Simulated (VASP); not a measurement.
A run of VASP 6.6.1 is set up as follows.

The input INCAR:

```
SYSTEM = BaCaS2
PREC = Accurate
ENCUT = 500
EDIFF = 1E-6
ISMEAR = 0
SIGMA = 0.01
LREAL = .False.
LASPH = .True.
NELM = 120
ALGO = Normal
ISIF = 2
LWAVE = .False.
LCHARG = .False.
GGA = PE
NBANDS = 24
GGA_COMPAT = .False.
```

Contents of KPOINTS:

```
Automatic mesh
0
Gamma
  4 4 4
  0 0 0.5
```

Contents of POSCAR:

```
BaCaS2
1.0
    4.3337646520      0.0000000000      0.0000000000
    0.0000000000      4.3337646520      0.0000000000
    0.0000000000      0.0000000000      6.1186360179
Ca S Ba
1 2 1
Direct
    0.0000000000      0.0000000000      0.0000000000
    0.0000000000      0.0000000000      0.5000000000
    0.5000000000      0.5000000000      0.0000000000
    0.5000000000      0.5000000000      0.5000000000
```

Potentials or basis: VASP PAW PBE potentials, release 64 (Ca_sv, S, Ba_sv).

Launch:

```console
$ cat potpaw_PBE.64/Ca_sv/POTCAR potpaw_PBE.64/S/POTCAR potpaw_PBE.64/Ba_sv/POTCAR > POTCAR
$ mpirun -np 1 vasp_std > vasp.out
```

(1) What does it give for the band gap on the k mesh?

(2) Predict the pressure.

Answers

(1) 2.20 eV.

(2) 0.7 GPa.

Caveat: spin-orbit coupling is left out, which moves the levels of the heavy elements; a shifted mesh leaves out Γ, where band edges can lie.

Time and hardware: the PBE single point behind this (4 atoms in its input) needed 32 s (wall time) on one MPI rank of Intel Xeon (Emerald Rapids). The host was shared, so the time is rough.
